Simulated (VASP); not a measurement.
# Si30Ge (a cell with a defect) in VASP: further runs, part 2 of 2

VASP 6.6.1.

## (4) Single point, PBE, collinear spin

File INCAR:

```
SYSTEM = Si30Ge
PREC = Accurate ; ENCUT = 410
EDIFF = 1E-6 ; ISMEAR = -1
SIGMA = 0.01 ; LREAL = Auto
LASPH = .True. ; NELM = 200
ALGO = Normal ; ISIF = 2
LWAVE = .False. ; LCHARG = .False.
ISPIN = 2 ; MAGMOM = 0.02 0 0.01 0.01 0.01 0.01 0.01 0.02 0.01 0.06 0 0.01 0 0.01 0.01 0.02 0.01 0.01 0.01 0.01 0.01 0.01 0.08 0.01 0.01 0.01 0 0 0 0.01 0.02
LORBIT = 11 ; NUPDOWN = 1.0
GGA = PE ; NBANDS = 92
NELECT = 135.0 ; GGA_COMPAT = .False.
```

File KPOINTS:

```
regular mesh
0
Gamma
  1 1 1
  0 0 0
```

File POSCAR:

```
Si30Ge
1.0
   -5.4697269700      5.4697269700      5.4697269700
    5.4697269700     -5.4697269700      5.4697269700
    5.4697269700      5.4697269700     -5.4697269700
Si Ge
30 1
Direct
    0.0120210753      0.0222693931      0.2577162458
   -0.0380353537      0.2264194368     -0.0370063261
    0.0388591608      0.5000543016      0.7483261089
   -0.0071570300      0.7506996277      0.5126418586
    0.2555578199      0.0234848102      0.0122931182
    0.2595706345      0.2472301648      0.7420266171
    0.2356735550      0.7735267269      0.2367520366
    0.4897035107     -0.0221484547      0.7354386283
    0.5838761272      0.3407490923      0.5845711345
    0.4413990887      0.4999627065      0.2639985520
    0.5122279440      0.7527371151     -0.0052751262
    0.7320482397     -0.0233976944      0.4888596843
    0.7422400647      0.2493657375      0.2620543965
    0.7434996339      0.5000774289      0.0367159094
    0.7434424099      0.6594586932      0.7441163009
   -0.0057961760     -0.0008264581      0.4960315231
   -0.0144149791      0.2525553849      0.2280071760
   -0.0223965475      0.5001028415     -0.0188879629
    0.0199154365      0.7480769191      0.7689013589
    0.2880081599      0.0652680658      0.2882991251
    0.2288529221      0.2551142877     -0.0129725854
    0.2896317328      0.4999478064      0.7222401633
    0.2330366775      0.7474125349      0.4755784913
    0.4951700542      0.0009571776     -0.0030768446
    0.5182832737      0.2511212182      0.7709784278
    0.4738233762      0.7448445823      0.2319499688
    0.7224883475     -0.0654647850      0.7229008910
    0.7718435533      0.2520796756      0.5209789292
    0.7175067460      0.5000142631      0.2890349936
    0.7671987145      0.7490843734      0.0200191894
    0.2741781278      0.4999582273      0.4374202795
```

Potentials or basis: VASP PAW PBE potentials, release 64 (Si, Ge_d).

Run with:

```bash
> cat potpaw_PBE.64/Si/POTCAR potpaw_PBE.64/Ge_d/POTCAR > POTCAR
> mpirun -np 1 vasp_gam > vasp.out
```

OUTCAR:

```text
SYSTEM = Si30Ge
   PREC = Accurate
   ENCUT = 410
   EDIFF = 1E-6
   ISMEAR = -1
   LREAL = Auto
   LASPH = .True.
   NELM = 200
   ISIF = 2
   ISPIN = 2
   LORBIT = 11
   NUPDOWN = 1.0
   GGA = PE
   NELECT = 135.0

 ion  position               nearest neighbor table
   1  0.012  0.022  0.258-  17 2.37  16 2.39  30 2.40  20 2.41
   2  0.962  0.226  0.963-  17 2.36  21 2.37  27 2.48  18 2.49
   3  0.039  0.500  0.748-  28 2.36  19 2.36  18 2.46  22 2.47
   4  0.993  0.751  0.513-  19 2.36  29 2.40  16 2.41  23 2.42
   5  0.256  0.023  0.012-  21 2.37  24 2.40  20 2.40  19 2.40
   6  0.260  0.247  0.742-  25 2.36  22 2.39  16 2.40  21 2.41
[... 23 lines left out ...]
  30  0.767  0.749  0.020-  14 2.36  11 2.36  15 2.37   1 2.40
  31  0.274  0.500  0.437-  17 2.43  23 2.43  10 2.64  22 2.65

  LATTYP: Found a body centered cubic cell.
 ALAT       =    10.9394539400

  Lattice vectors:

 A1 = (  -5.4697269700,   5.4697269700,   5.4697269700)
 A2 = (   5.4697269700,  -5.4697269700,   5.4697269700)
 A3 = (   5.4697269700,   5.4697269700,  -5.4697269700)

Analysis of symmetry for initial positions (statically):
=====================================================================
 Subroutine PRICEL returns:
 Original cell was already a primitive cell.

 Routine SETGRP: Setting up the symmetry group for a
 body centered cubic supercell.

 Subroutine GETGRP returns: Found  1 space group operations
 (whereof  1 operations were pure point group operations)
 out of a pool of 48 trial point group operations.

The static configuration has the point symmetry C_1 .

Analysis of symmetry for dynamics (positions and initial velocities):
=====================================================================
 Subroutine PRICEL returns:
 Original cell was already a primitive cell.

 Routine SETGRP: Setting up the symmetry group for a
[... 216 lines left out ...]
      4     -18.8872      1.00000
      5     -18.8720      1.00000
      6      -6.3625      1.00000
[... 71 lines left out ...]
     78       7.6477      0.00000
     79       7.6902      0.00000
 Fermi energy:         5.6649077900

 spin component 2

 k-point     1 :       0.0000    0.0000    0.0000
  band No.  band energies     occupation
      1     -18.9134      1.00000
      2     -18.8951      1.00000
      3     -18.8890      1.00000
      4     -18.8846      1.00000
      5     -18.8678      1.00000
      6      -6.3296      1.00000
[... 71 lines left out ...]
     78       7.6991      0.00000
     79       7.7360      0.00000
 [bands above 79 left out]

------------------------ aborting loop because EDIFF is reached ----------------------------------------

  FORCE on cell =-STRESS in cart. coord.  units (eV):
  Direction    XX          YY          ZZ          XY          YZ          ZX
  --------------------------------------------------------------------------------------
  -------------------------------------------------------------------------------------
  Total       -6.7864144     -0.7681550     -6.7911548      0.5458460     -0.5142389     -1.6748211
  in kB      -16.6109328     -1.8801932    -16.6225358      1.3360533     -1.2586894     -4.0994168
  external PRESSURE =     -11.7045539 kB  Pullay stress =       0.0000000 kB

 VOLUME and BASIS-vectors are now :
 -----------------------------------------------------------------------------
  energy-cutoff  :      410.00
  volume of cell :      654.57
      direct lattice vectors                 reciprocal lattice vectors
    -5.469726970  5.469726970  5.469726970     0.000000000  0.091412241  0.091412241
     5.469726970 -5.469726970  5.469726970     0.091412241  0.000000000  0.091412241
     5.469726970  5.469726970 -5.469726970     0.091412241  0.091412241  0.000000000

 POSITION                                       TOTAL-FORCE (eV/Angst)
 -----------------------------------------------------------------------------------
      1.46569      1.35358     -1.22208        -0.005389     -0.005139      0.000721
      1.24408      9.29054      1.23282        -0.000423      0.008066     -0.003337
      6.61575      1.57053     -1.14543         0.001560      0.006687     -0.001259
      1.47955      4.12847      6.73269        -0.003663     -0.010768      0.006341
     -1.20214      1.33662      1.45905         0.000401     -0.002715     -0.000896
      3.99118      4.12618     -1.28662         0.007291     -0.004342      0.001596
[... 23 lines left out ...]
      0.01042      0.20858      8.18415         0.006367     -0.005243     -0.004117
      3.62752      1.15761      1.84174         0.008581      0.006045     -0.006054
 -----------------------------------------------------------------------------------
    total drift:                                0.004808     -0.004123     -0.004706

  FREE ENERGIE OF THE ION-ELECTRON SYSTEM (eV)
  ---------------------------------------------------
  free  energy   TOTEN  =      -155.2482090116 eV

  energy  without entropy=     -155.2482073008  energy(sigma->0) =     -155.24820816

 total charge

# of ion       s       p       d       tot
------------------------------------------
    1        0.747   0.912   0.000   1.659
    2        0.755   0.894   0.000   1.649
    3        0.765   0.885   0.000   1.650
    4        0.748   0.908   0.000   1.656
    5        0.746   0.913   0.000   1.659
    6        0.748   0.913   0.000   1.661
[... 23 lines left out ...]
   30        0.753   0.915   0.000   1.668
   31        1.131   1.169  10.017  12.317
--------------------------------------------------
tot         23.860  27.901  10.017  61.777

 magnetization (x)

# of ion       s       p       d       tot
------------------------------------------
    1        0.001   0.012   0.000   0.013
    2        0.002  -0.001   0.000   0.001
    3        0.004   0.043   0.000   0.047
    4        0.000   0.003   0.000   0.004
    5        0.001   0.012   0.000   0.013
    6        0.000   0.003   0.000   0.004
[... 23 lines left out ...]
   30        0.001   0.009   0.000   0.010
   31        0.002   0.017   0.001   0.020
--------------------------------------------------
tot          0.080   0.263   0.001   0.344
```

OSZICAR:

```text
N       E                     dE             d eps       ncg     rms          rms(c)
DAV:   1     0.818675220914E+03    0.81868E+03   -0.48481E+04   444   0.131E+03
DAV:   2    -0.219511255137E+02   -0.84063E+03   -0.78921E+03   464   0.303E+02
DAV:   3    -0.150341488774E+03   -0.12839E+03   -0.12239E+03   452   0.989E+01
DAV:   4    -0.157705256351E+03   -0.73638E+01   -0.72858E+01   440   0.286E+01
DAV:   5    -0.157952792919E+03   -0.24754E+00   -0.24616E+00   456   0.539E+00    0.175E+01
DAV:   6    -0.155911281405E+03    0.20415E+01   -0.20118E+00   416   0.346E+00    0.105E+01
DAV:   7    -0.155240303356E+03    0.67098E+00   -0.25859E+00   416   0.360E+00    0.125E+00
DAV:   8    -0.155241710764E+03   -0.14074E-02   -0.32208E-01   400   0.180E+00    0.881E-01
DAV:   9    -0.155245368774E+03   -0.36580E-02   -0.28147E-02   440   0.443E-01    0.505E-01
DAV:  10    -0.155246905042E+03   -0.15363E-02   -0.31573E-03   472   0.190E-01    0.244E-01
DAV:  11    -0.155247975419E+03   -0.10704E-02   -0.24882E-03   416   0.133E-01    0.876E-02
DAV:  12    -0.155248166532E+03   -0.19111E-03   -0.41162E-04   432   0.594E-02    0.532E-02
DAV:  13    -0.155248184202E+03   -0.17670E-04   -0.73360E-05   416   0.235E-02    0.297E-02
DAV:  14    -0.155248208843E+03   -0.24641E-04   -0.42864E-05   384   0.174E-02    0.883E-03
DAV:  15    -0.155248209012E+03   -0.16893E-06   -0.36350E-06   368   0.651E-03
   1 F= -.15524821E+03 E0= -.15524821E+03  d E =-.171082E-05  mag=     1.0000
```

It took 1.7 min on 1 thread of Intel Xeon 8481C, shared host; peak memory 0.73 GiB.

Results:

- Free energy: -155.2482 eV
- Largest force: 0.027 eV/Å
- Net moment: 1.00 μB per cell
- Site moments: Si +0.01, +0.00, +0.05, -0.00, +0.04, +0.02, +0.03 (each value once); Ge +0.02 μB
- Valence electrons inside the program's atomic spheres: Si 1.66, 1.65, 1.61, 1.60, 1.67, 1.63, 1.64 (each value once); Ge 12.32

Forces on the atoms (eV/Å):
```
Si  -0.005 -0.005  0.001
Si   0.000  0.008 -0.003
Si   0.002  0.007 -0.001
Si  -0.004 -0.011  0.006
Si   0.000 -0.003 -0.001
Si   0.007 -0.004  0.002
Si   0.000  0.007  0.001
Si  -0.001  0.000  0.005
Si  -0.021  0.002 -0.010
Si  -0.018  0.003  0.019
Si  -0.002 -0.003 -0.004
Si   0.001 -0.002 -0.001
Si  -0.008 -0.010  0.005
Si  -0.001  0.004  0.002
Si   0.010 -0.003  0.018
Si   0.000  0.013  0.001
Si   0.006 -0.009 -0.018
Si  -0.002  0.007  0.001
Si  -0.012 -0.006 -0.007
Si   0.001  0.002 -0.005
Si  -0.004  0.004  0.007
Si   0.010 -0.007 -0.010
Si   0.016 -0.012 -0.004
Si   0.002  0.011 -0.003
Si   0.003 -0.007 -0.007
Si  -0.005  0.001  0.005
Si   0.003  0.005  0.004
Si   0.007 -0.008  0.011
Si  -0.001  0.015 -0.003
Si   0.006 -0.005 -0.004
Ge   0.009  0.006 -0.006
```

Caveat: the k points lie up to 0.81 Å⁻¹ apart, too coarse for converged energies, forces and pressures; the cell carries a net charge on a neutralising background, which shifts energy and pressure; the cell is charged against a uniform background, so pressure and absolute levels hang on convention; the total moment is fixed, so each spin has its own Fermi level and the state may be an excited one.

## (5) Single point, PBE, collinear spin

File INCAR:

```
SYSTEM = Si30Ge
PREC     = Accurate       ! precision mode
ENCUT    = 410            ! plane-wave cutoff, eV
EDIFF    = 1E-6           ! SCF threshold, eV
ISMEAR   = -1             ! smearing method
SIGMA    = 0.01           ! smearing width, eV
LREAL    = Auto         
LASPH    = .True.         ! aspherical terms in the spheres
NELM     = 200            ! most SCF steps
ALGO     = Normal         ! electronic algorithm
ISIF     = 2              ! what is computed and relaxed
LWAVE    = .False.        ! write WAVECAR
LCHARG   = .False.        ! write CHGCAR
ISPIN    = 2              ! spin polarisation
MAGMOM   = 0.04 0.01 0.02 0.01 0.01 0 0.01 0.04 0 0.02 0 0.01 0.01 0.03 0 0.02 0 0.05 0.01 0.01 0.01 0.01 0 0.02 0.01 0.01 0.01 0.01 0.05 0.01 0.02 ! initial moments
LORBIT   = 11             ! projections on sites
NUPDOWN  = 1.0            ! fixed moment
GGA      = PE             ! functional
NELECT   = 135.0        
NBANDS   = 92             ! bands
GGA_COMPAT= .False.
```

File KPOINTS:

```
Automatic mesh
0
Gamma
  1 1 1
  0 0 0
```

File POSCAR:

```
Si30Ge
1.0
   -5.4697269700      5.4697269700      5.4697269700
    5.4697269700     -5.4697269700      5.4697269700
    5.4697269700      5.4697269700     -5.4697269700
Si Ge
30 1
Direct
    0.0268361033      0.0648088032      0.2723113417
   -0.0171098811      0.2513806432     -0.0238276691
    0.0315974639      0.5000135948      0.7068675040
   -0.0215676494      0.7480141341      0.4751402932
    0.2548652401     -0.0005033066     -0.0009022209
    0.2753802525      0.2551654910      0.7631132913
    0.2314634793      0.7485855151      0.2247294082
    0.4620214970     -0.0648070211      0.7075126293
    0.5165468882      0.2521910321      0.5196960703
    0.4608611345      0.4999823409      0.2732882827
    0.5201806473      0.7447646635      0.0079076175
    0.7553183457      0.0004589304      0.4995719016
    0.7304202248      0.2519786240      0.2271178217
    0.7709668110      0.4999752923      0.0138327824
    0.7643127992      0.7477792067      0.7674869502
    0.0173629665      0.0230316799      0.5064620405
    0.0070901381      0.3405882250      0.2523260277
    0.0056432288      0.4999604567     -0.0408343837
    0.0078093864      0.7511617052      0.7340816406
    0.2598675119      0.0217838276      0.2602526265
    0.2377155674      0.2475849210      0.0008673418
    0.3076139904      0.4999578299      0.7310825879
    0.1664713609      0.6594059609      0.4116985055
    0.4943459173     -0.0230655841     -0.0165656755
    0.5135631097      0.2266182476      0.7585647833
    0.4900881098      0.7523658926      0.2532376884
    0.7380664559     -0.0217861997      0.7384745649
    0.7566756952      0.2488310481      0.4829191074
    0.7120213184      0.5000020368      0.2475831830
    0.7869337495      0.7733611978      0.0319460372
    0.4759150716      0.4999693151      0.5578890333
```

Run with:

```bash
> cat potpaw_PBE.64/Si/POTCAR potpaw_PBE.64/Ge_d/POTCAR > POTCAR
> mpirun -np 1 vasp_gam > vasp.out
```

Run time: 2.7 min. Hardware: 1 thread of Intel Xeon 8481C, shared host; peak memory 0.73 GiB.

Results (log left out):

| Property | Result |
| --- | --- |
| Free energy | -155.2489 eV |
| Largest force | 0.019 eV/Å |
| Net moment | 1.00 μB per cell |
| Site moments | Si +0.03, +0.01, -0.00, +0.02, +0.04, +0.00, +0.05 (each value once); Ge +0.02 μB |
| Valence electrons inside the program's atomic spheres | Si 1.63, 1.67, 1.64, 1.66, 1.60, 1.61, 1.65 (each value once); Ge 12.31 |

Forces on the atoms (eV/Å):
```
Si  -0.003  0.001 -0.001
Si  -0.004  0.002  0.001
Si  -0.007 -0.011  0.005
Si  -0.007  0.006  0.000
Si   0.001 -0.008 -0.003
Si   0.005 -0.001 -0.005
Si  -0.001  0.003  0.004
Si   0.001  0.000  0.002
Si  -0.012  0.006  0.003
Si  -0.011  0.001  0.012
Si   0.005 -0.001 -0.005
Si   0.004 -0.008  0.000
Si   0.000  0.006  0.007
Si   0.002 -0.005 -0.001
Si  -0.002  0.006  0.012
Si   0.002 -0.002  0.000
Si  -0.011 -0.001 -0.015
Si   0.004 -0.007 -0.003
Si   0.007  0.007 -0.004
Si  -0.004  0.004  0.002
Si   0.003 -0.001  0.003
Si   0.012  0.001 -0.010
Si   0.015  0.000  0.011
Si   0.000 -0.003 -0.002
Si  -0.001 -0.005  0.000
Si  -0.002  0.000 -0.003
Si  -0.004  0.005  0.003
Si   0.005  0.006 -0.008
Si   0.004  0.000 -0.005
Si  -0.001 -0.004  0.002
Ge   0.000  0.002  0.001
```

Caveat: the k points lie up to 0.81 Å⁻¹ apart, too coarse for converged energies, forces and pressures; the cell carries a net charge on a neutralising background, which shifts energy and pressure; the cell is charged against a uniform background, so pressure and absolute levels hang on convention; the total moment is fixed, so each spin has its own Fermi level and the state may be an excited one.
